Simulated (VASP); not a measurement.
# GaN (R3m) in VASP: further runs

Runs on GaN. Level: PBE. Tasks: single point.

Everything below comes from runs of VASP 6.6.1. Logs are shortened: lines on timing, memory, paths and dates and some standing lists are left out, and cuts for length are marked.

## (1) The cell of the first run

The structure is trigonal, space group R3m (No. 160). The conventional cell has a = 3.572 Å, b = 3.572 Å, c = 6.213 Å, α = 90.00°, β = 90.00°, γ = 120.00°. Within 2.1 Å of Ga (site symmetry 3m) lie 1 N at 1.55 Å. N (site symmetry 3m) has 1 Ga at 1.55 Å within 2.1 Å.

## (2) Single point, PBE

INCAR

```
ALGO = Normal ; EDIFF = 1E-6
ENCUT = 520 ; GGA = PE
ISIF = 2 ; ISMEAR = 0
LASPH = True ; LCHARG = False
LREAL = False ; LWAVE = False
NBANDS = 16 ; NELM = 80
PREC = Accurate ; SIGMA = 0.05
```

KPOINTS

```
k-points
0
Gamma
  12 12 12
```

POSCAR

```
GaN
1.0
   -0.4883654917      2.0376629136      2.0376629136
    2.0376629136     -0.4883654917      2.0376629136
    2.0376629136      2.0376629136     -0.4883654917
Ga N
1 1
Direct
    0.0000000000      0.0000000000      0.0000000000
    0.7500000000      0.7500000000      0.7500000000
```

Potentials or basis: VASP PAW PBE potentials, release 64 (Ga_d, N).

Launch:

```
> cat potpaw_PBE.64/Ga_d/POTCAR potpaw_PBE.64/N/POTCAR > POTCAR
> mpirun -np 1 vasp_std > vasp.out
```

OUTCAR:

```text
EDIFF = 1E-6
   ENCUT = 520
   GGA = PE
   ISIF = 2
   ISMEAR = 0
   LASPH = True
   LREAL = False
   NELM = 80
   PREC = Accurate

 ion  position               nearest neighbor table
   1  0.000  0.000  0.000-   2 1.55   2 2.13   2 2.13   2 2.13
   2  0.750  0.750  0.750-   1 1.55   1 2.13   1 2.13   1 2.13

  LATTYP: Found a trigonal (rhomboedric) cell.
 ALAT       =     2.9227796962
 COS(alpha) =     0.2530624440

  Lattice vectors:

 A1 = (  -0.4883654917,   2.0376629136,   2.0376629136)
 A2 = (   2.0376629136,  -0.4883654917,   2.0376629136)
 A3 = (   2.0376629136,   2.0376629136,  -0.4883654917)

Analysis of symmetry for initial positions (statically):
=====================================================================
 Subroutine PRICEL returns:
 Original cell was already a primitive cell.

 Routine SETGRP: Setting up the symmetry group for a
 trigonal (rhombohedral) supercell.

 Subroutine GETGRP returns: Found  6 space group operations
 (whereof  6 operations were pure point group operations)
 out of a pool of 12 trial point group operations.

The static configuration has the point symmetry C_3v.

Analysis of symmetry for dynamics (positions and initial velocities):
=====================================================================
 Subroutine PRICEL returns:
 Original cell was already a primitive cell.

 Routine SETGRP: Setting up the symmetry group for a
 trigonal (rhombohedral) supercell.

 Subroutine GETGRP returns: Found  6 space group operations
 (whereof  6 operations were pure point group operations)
 out of a pool of 12 trial point group operations.

The dynamic configuration has the point symmetry C_3v.

 Subroutine INISYM returns: Found  6 space group operations
 (whereof  6 operations are pure point group operations),
 and found     1 'primitive' translations

----------------------------------------------------------------------------------------

                                     Primitive cell

  volume of cell :      22.8877

  direct lattice vectors                    reciprocal lattice vectors
    -0.488365492  2.037662914  2.037662914    -0.170989717  0.224888650  0.224888650
     2.037662914 -0.488365492  2.037662914     0.224888650 -0.170989717  0.224888650
     2.037662914  2.037662914 -0.488365492     0.224888650  0.224888650 -0.170989717

  length of vectors
     2.922779696  2.922779696  2.922779696     0.361091807  0.361091807  0.361091807

  position of ions in fractional coordinates (direct lattice)
     0.000000000  0.000000000  0.000000000
     0.750000000  0.750000000  0.750000000

  ion indices of the primitive-cell ions
   primitive index   ion index
                 1           1
                 2           2

----------------------------------------------------------------------------------------

 KPOINTS: k-points

Automatic generation of k-mesh.
 Grid dimensions read from file:
 generate k-points for:   12   12   12

 Generating k-lattice:

  Cartesian coordinates                     Fractional coordinates (reciprocal lattice)
    -0.014249143  0.018740721  0.018740721     0.083333333  0.000000000  0.000000000
     0.018740721 -0.014249143  0.018740721     0.000000000  0.083333333  0.000000000
     0.018740721  0.018740721 -0.014249143     0.000000000  0.000000000  0.083333333

  Length of vectors
     0.030090984  0.030090984  0.030090984

  Shift w.r.t. Gamma in fractional coordinates (k-lattice)
     0.000000000  0.000000000  0.000000000

 Subroutine IBZKPT returns following result:
 ===========================================

 Found    189 irreducible k-points:

 Following reciprocal coordinates:
            Coordinates               Weight
  0.000000  0.000000  0.000000      1.000000
  0.083333  0.000000  0.000000      6.000000
  0.166667  0.000000  0.000000      6.000000
  0.250000 -0.000000 -0.000000      6.000000
  0.333333 -0.000000 -0.000000      6.000000
  0.416667 -0.000000 -0.000000      6.000000
[... 16 lines left out ...]
  0.500000  0.166667 -0.000000     12.000000
 -0.416667  0.166667 -0.000000     12.000000
 [... further k-points ...]
   k-points           NKPTS =    189   k-points in BZ     NKDIM =    189   number of bands    NBANDS=     16
   number of dos      NEDOS =    301   number of ions     NIONS =      2
   total plane-waves  NPLWV =  13824
   dimension x,y,z NGX =    24 NGY =   24 NGZ =   24
   dimension x,y,z NGXF=    48 NGYF=   48 NGZF=   48
   ions per type =               1   1
   NGX,Y,Z   is equivalent  to a cutoff of  13.65, 13.65, 13.65 a.u.
   NGXF,Y,Z  is equivalent  to a cutoff of  27.30, 27.30, 27.30 a.u.
 SYSTEM =  unknown system
   PREC   = accura    normal or accurate (medium, high low for compatibility)
   ISTART =      0    job   : 0-new  1-cont  2-samecut
   ICHARG =      2    charge: 1-file 2-atom 10-const
   ISPIN  =      1    spin polarized calculation?
   LNONCOLLINEAR =      F non collinear calculations
   LSORBIT =      F    spin-orbit coupling
   LASPH  =      T    aspherical Exc in radial PAW
   ENCUT  =  520.0 eV  38.22 Ry    6.18 a.u.   5.43  5.43  5.43*2*pi/ulx,y,z
   NELM   =     80;   NELMIN=  2; NELMDL= -5     # of ELM steps
   EDIFF  = 0.1E-05   stopping-criterion for ELM
   LREAL  =      F    real-space projection
   EDIFFG = 0.1E-04   stopping-criterion for IOM
   NSW    =      0    number of steps for IOM
   IBRION =     -1    ionic relax: 0-MD 1-quasi-New 2-CG
   NFREE  =      0    steps in history (QN), initial steepest desc. (CG)
   ISIF   =      2    stress and relaxation
   ISYM   =      2    0-nonsym 1-usesym 2-fastsym
   POTIM  = 0.5000    time-step for ionic-motion
   TEBEG  =    0.0;   TEEND  =   0.0 temperature during run
   PSTRESS=    0.0 pullay stress
   NELECT =      18.0000    total number of electrons
   NUPDOWN=      -1.0000    fix difference up-down
   EMIN   =  10.00;   EMAX   =-10.00  energy-range for DOS
   EFERMI =   0.00;   METHOD = LEGACY
   ISMEAR =     0;   SIGMA  =   0.05  broadening in eV -4-tet -1-fermi 0-gaus
   EFERMI_NEDOS =   21; number of points for ismear=-14 and -15
   IALGO  =     38    algorithm
   IMIX   =      4    mixing-type and parameters
     AMIX     =   0.40;   BMIX     =  1.00
     AMIX_MAG =   1.60;   BMIX_MAG =  1.00
  volume/ion in A,a.u.               =      11.44        77.23
  Fermi-wavevector in a.u.,A,eV,Ry     =   1.511117  2.855596 31.068543  2.283473
  Thomas-Fermi vector in A             =   2.621216
   LORBIT       =      0    0 simple, 1 ext, 2 COOP (PROOUT), +10 PAW based schemes
   GGA     = PE    functional components
   LHFCALC =     F    Hartree Fock is set to
   AEXX    =    0.0000 exact exchange contribution
   IVDW    =     0    specifies the selected vdW correction
   LEPSILON=     F    determine dielectric tensor
   LRPA    =     F    only Hartree local field effects (RPA)
 non-spin polarized calculation
 Gauss-broadening in eV      SIGMA  =   0.05
  energy-cutoff  :      520.00
  volume of cell :       22.89
 maximum number of plane-waves:       637
 NGX is ok and might be reduce to    24
   NGX = 11   NGY = 11   NGZ = 11

 number of electron      17.9999991 magnetization

 Free energy of the ion-electron system (eV)
  ---------------------------------------------------
  ext. energy  EPLUGINS =         0.00000000
  ---------------------------------------------------
  free energy    TOTEN  =        -9.46223599 eV

  energy without entropy =       -9.46223599  energy(sigma->0) =       -9.46223599

 E-fermi :   5.6876     XC(G=0): -11.6295

 val. band max:        5.4381348158   @ k =   0.0833   0.0000   0.0000
 cond. band min:       5.8907968318   @ k =   0.0000   0.0000   0.0000
 fundamental gap:      0.4526620159
 Fermi energy:         5.6876206788

 k-point     1 :       0.0000    0.0000    0.0000
  band No.  band energies     occupation
      1     -11.5448      2.00000
      2      -8.6113      2.00000
      3      -8.6113      2.00000
      4      -8.2134      2.00000
      5      -8.1007      2.00000
      6      -8.1007      2.00000
[... 8 lines left out ...]
     15      23.3710      0.00000
     16      25.0610      0.00000

 k-point     2 :       0.0833    0.0000    0.0000
  band No.  band energies     occupation
      1     -11.4966      2.00000
      2      -8.6089      2.00000
      3      -8.5904      2.00000
      4      -8.1998      2.00000
      5      -8.1046      2.00000
      6      -8.0809      2.00000
[... 8 lines left out ...]
     15      23.1521      0.00000
     16      25.7200      0.00000

 k-point     3 :       0.1667    0.0000    0.0000
  band No.  band energies     occupation
      1     -11.3678      2.00000
      2      -8.6028      2.00000
      3      -8.5324      2.00000
      4      -8.1800      2.00000
      5      -8.1145      2.00000
      6      -7.9877      2.00000
[... 8 lines left out ...]
     15      22.9451      0.00000
     16      25.9708      0.00000

 k-point     4 :       0.2500   -0.0000   -0.0000
  band No.  band energies     occupation
      1     -11.2012      2.00000
      2      -8.5961      2.00000
      3      -8.4557      2.00000
      4      -8.1721      2.00000
      5      -8.1260      2.00000
      6      -7.7695      2.00000
[... 8 lines left out ...]
     15      23.0162      0.00000
     16      25.3483      0.00000

 k-point     5 :       0.3333   -0.0000   -0.0000
  band No.  band energies     occupation
      1     -11.0491      2.00000
      2      -8.5917      2.00000
      3      -8.3864      2.00000
      4      -8.1688      2.00000
      5      -8.1352      2.00000
      6      -7.4200      2.00000
[... 8 lines left out ...]
     15      23.3273      0.00000
     16      24.6223      0.00000

 k-point     6 :       0.4167   -0.0000   -0.0000
  band No.  band energies     occupation
      1     -10.9492      2.00000
      2      -8.5900      2.00000
      3      -8.3415      2.00000
      4      -8.1659      2.00000
      5      -8.1403      2.00000
      6      -7.0326      2.00000
[... 8 lines left out ...]
     15      23.5011      0.00000
     16      24.0044      0.00000

 k-point     7 :       0.5000   -0.0000   -0.0000
  band No.  band energies     occupation
      1     -10.9153      2.00000
      2      -8.5897      2.00000
      3      -8.3264      2.00000
      4      -8.1644      2.00000
      5      -8.1418      2.00000
      6      -6.8458      2.00000
[... 8 lines left out ...]
     15      23.5732      0.00000
     16      23.6871      0.00000

 k-point     8 :       0.0833    0.0833    0.0000
  band No.  band energies     occupation
      1     -11.4622      2.00000
      2      -8.5978      2.00000
      3      -8.5785      2.00000
      4      -8.1955      2.00000
      5      -8.1035      2.00000
      6      -8.0833      2.00000
[... 8 lines left out ...]
     15      23.5849      0.00000
     16      25.2995      0.00000

 k-point     9 :       0.1667    0.0833   -0.0000
  band No.  band energies     occupation
      1     -11.3466      2.00000
      2      -8.5881      2.00000
      3      -8.5234      2.00000
      4      -8.1885      2.00000
      5      -8.1131      2.00000
      6      -8.0040      2.00000
[... 8 lines left out ...]
     15      23.6878      0.00000
     16      25.0017      0.00000
[... 172 lines left out ...]
 k-point    19 :       0.1667    0.1667   -0.0000
  band No.  band energies     occupation
      1     -11.2511      2.00000
      2      -8.5597      2.00000
      3      -8.4859      2.00000
      4      -8.2100      2.00000
      5      -8.1107      2.00000
      6      -7.9293      2.00000
[... 8 lines left out ...]
     15      24.2835      0.00000
     16      24.8039      0.00000

 k-point    20 :       0.2500    0.1667   -0.0000
  band No.  band energies     occupation
      1     -11.1148      2.00000
      2      -8.5439      2.00000
      3      -8.4139      2.00000
      4      -8.2240      2.00000
      5      -8.1186      2.00000
      6      -7.7371      2.00000
[... 8 lines left out ...]
     15      24.1990      0.00000
     16      24.9183      0.00000

 k-point    21 :       0.3333    0.1667   -0.0000
  band No.  band energies     occupation
      1     -10.9832      2.00000
      2      -8.5383      2.00000
      3      -8.3430      2.00000
      4      -8.2264      2.00000
      5      -8.1291      2.00000
      6      -7.4085      2.00000
[... 8 lines left out ...]
     15      23.9176      0.00000
     16      25.0286      0.00000

 k-point    22 :       0.4167    0.1667   -0.0000
  band No.  band energies     occupation
      1     -10.8912      2.00000
      2      -8.5382      2.00000
      3      -8.2997      2.00000
      4      -8.2172      2.00000
      5      -8.1384      2.00000
      6      -6.9961      2.00000
[... 8 lines left out ...]
     15      23.5846      0.00000
     16      25.4532      0.00000

 k-point    23 :       0.5000    0.1667   -0.0000
  band No.  band energies     occupation
      1     -10.8526      2.00000
      2      -8.5398      2.00000
      3      -8.2894      2.00000
      4      -8.2042      2.00000
      5      -8.1454      2.00000
      6      -6.6859      2.00000
[... 8 lines left out ...]
     15      23.2625      0.00000
     16      26.0000      0.00000

 k-point    24 :      -0.4167    0.1667   -0.0000
  band No.  band energies     occupation
      1     -10.8684      2.00000
      2      -8.5410      2.00000
      3      -8.3081      2.00000
      4      -8.1997      2.00000
      5      -8.1463      2.00000
      6      -6.7067      2.00000
[... 8 lines left out ...]
     15      22.9802      0.00000
     16      26.4198      0.00000

 [... further k-points ...]
[... 5 lines left out ...]
  --------------------------------------------------------------------------------------
  -------------------------------------------------------------------------------------
  Total        6.3300662      6.3300662      6.3300662      8.7820071      8.7820071      8.7820071
  in kB      443.1143344    443.1143344    443.1143344    614.7539547    614.7539547    614.7539547
  external PRESSURE =     443.1143344 kB  Pullay stress =       0.0000000 kB

 VOLUME and BASIS-vectors are now :
 -----------------------------------------------------------------------------
  energy-cutoff  :      520.00
  volume of cell :       22.89
      direct lattice vectors                 reciprocal lattice vectors
    -0.488365492  2.037662914  2.037662914    -0.170989717  0.224888650  0.224888650
     2.037662914 -0.488365492  2.037662914     0.224888650 -0.170989717  0.224888650
     2.037662914  2.037662914 -0.488365492     0.224888650  0.224888650 -0.170989717

 POSITION                                       TOTAL-FORCE (eV/Angst)
 -----------------------------------------------------------------------------------
      0.00000      0.00000      0.00000         6.836550      6.836550      6.836550
      2.69022      2.69022      2.69022        -6.836550     -6.836550     -6.836550
 -----------------------------------------------------------------------------------
    total drift:                               -0.000350     -0.000350     -0.000350

  FREE ENERGIE OF THE ION-ELECTRON SYSTEM (eV)
  ---------------------------------------------------
  free  energy   TOTEN  =        -9.4622359895 eV

  energy  without entropy=       -9.4622359895  energy(sigma->0) =       -9.46223599
```

Run time: 19 s. Hardware: 1 thread of Intel Xeon 6975P-C (Granite Rapids), shared host; peak memory 0.18 GiB.

What came out:

* Free energy: -9.4622 eV
* Pressure: 44.3 GPa
* Largest force: 11.841 eV/Å
* Band gap on the k mesh: 0.45 eV, indirect (least direct gap 0.53 eV)

Forces in eV/Å, atoms in the order of the input:
```
Ga   6.837  6.837  6.837
N   -6.837 -6.837 -6.837
```

Caveat: forces of over 1 eV/Å act on the atoms, so gaps and moduli don't describe the material at rest. A k mesh can miss the band edges.

## (3) Single point, PBE

INCAR

```
SYSTEM = GaN
ALGO = Normal
EDIFF = 1E-7
ENCUT = 520
GGA = PE
ISIF = 2
ISMEAR = 0
LASPH = .True.
LCHARG = .False.
LREAL = .False.
LWAVE = .False.
NBANDS = 16
NELM = 80
PREC = Accurate
SIGMA = 0.05
```

KPOINTS

```
k-points
0
Gamma
  12 12 12
  0 0 0
```

POSCAR

```
GaN
1.0
    0.5493012318      2.5589398848      2.5589398848
    2.5589398848      0.5493012318      2.5589398848
    2.5589398848      2.5589398848      0.5493012318
Ga N
1 1
Direct
    0.0000000000      0.0000000000      0.0000000000
    0.7500000000      0.7500000000      0.7500000000
```

Potentials or basis: VASP PAW PBE potentials, release 64 (Ga_d, N).

Launch:

```
> cat potpaw_PBE.64/Ga_d/POTCAR potpaw_PBE.64/N/POTCAR > POTCAR
> mpirun -np 1 vasp_std > vasp.out
```

Wall time 37 s (1 thread of Intel Xeon 6975P-C (Granite Rapids), shared host); peak memory 0.2 GiB.

Results (log left out):

- Free energy: -10.3836 eV
- Pressure: 30.7 GPa
- Largest force: 0.474 eV/Å
- Band gap on the k mesh: zero (band 9 reaches 6.10 eV, above the bottom of band 10 at 5.80 eV)

Forces on the atoms (eV/Å):
```
Ga  -0.274 -0.274 -0.274
N    0.274  0.274  0.274
```

Stress tensor (GPa, compression positive):
```
 30.67 -31.37 -31.37
-31.37  30.67 -31.37
-31.37 -31.37  30.67
```

Levels at points of the mesh, in eV from the Fermi level:
```
           k point  band 5  band 6  band 7  band 8  band 9  band 10  band 11  band 12  band 13  band 14
(0.00, 0.00, 0.00)  -14.02  -14.02   -2.72   -1.33    0.13     0.13     8.80    13.05    13.05    14.84
(0.50, 0.00, 0.00)  -13.86  -12.15   -7.57   -2.23   -1.49     2.25     6.27    10.02    11.32    14.18
(0.50, 0.50, 0.00)  -13.86  -12.06   -6.95   -3.90   -1.98     1.78     6.79     9.30    13.93    14.84
(0.50, 0.50, 0.50)  -14.01  -13.75   -8.06   -0.09   -0.09     4.71     7.81    13.25    13.25    17.92
```

## (4) Single point, PBE

INCAR

```
SYSTEM = GaN
PREC = Accurate
ENCUT = 520
EDIFF = 1E-6
ISMEAR = 0
SIGMA = 0.05
LREAL = .FALSE.
LASPH = .TRUE.
NELM = 80
ALGO = Normal
ISIF = 2
LWAVE = .FALSE.
LCHARG = .FALSE.
GGA = PE
NBANDS = 16
```

KPOINTS

```
regular mesh
0
G
  12 12 12
  0 0 0
```

POSCAR

```
GaN
1.0
   -0.7124854420      1.9593349655      1.9593349655
    1.9593349655     -0.7124854420      1.9593349655
    1.9593349655      1.9593349655     -0.7124854420
Ga N
1 1
Direct
    0.0000000000      0.0000000000      0.0000000000
    0.7500000000      0.7500000000      0.7500000000
```

Launch:

```
> cat potpaw_PBE.64/Ga_d/POTCAR potpaw_PBE.64/N/POTCAR > POTCAR
> mpirun -np 1 vasp_std > vasp.out
```

Wall time 18 s (1 thread of Intel Xeon 6975P-C (Granite Rapids), shared host); peak memory 0.19 GiB.

Results (log left out):

* Free energy: -5.3846 eV
* Pressure: 99.9 GPa
* Largest force: 29.041 eV/Å

Forces in eV/Å, atoms in the order of the input:
```
Ga   16.767  16.767  16.767
N   -16.767 -16.767 -16.767
```

Stress tensor (GPa, compression positive):
```
 99.95 111.29 111.29
111.29  99.95 111.29
111.29 111.29  99.95
```

Levels at points of the mesh, in eV from the Fermi level:
```tsv
k point	band 6	band 7	band 8	band 9	band 10	band 11	band 12	band 13
(0.00, 0.00, 0.00)	-14.00	-0.71	-0.40	-0.40	-0.02	7.43	7.43	16.68
(0.50, 0.00, 0.00)	-12.54	-7.42	-0.19	-0.10	3.47	6.95	9.84	14.62
(0.50, 0.50, 0.00)	-11.43	-5.66	-5.00	-0.37	1.35	8.03	10.80	12.35
(0.50, 0.50, 0.50)	-10.37	-4.91	-3.37	-3.37	2.07	5.97	5.97	8.26
```

Caveat: forces of over 1 eV/Å act on the atoms, so gaps and moduli don't describe the material at rest.

[end of part 1 of 2]
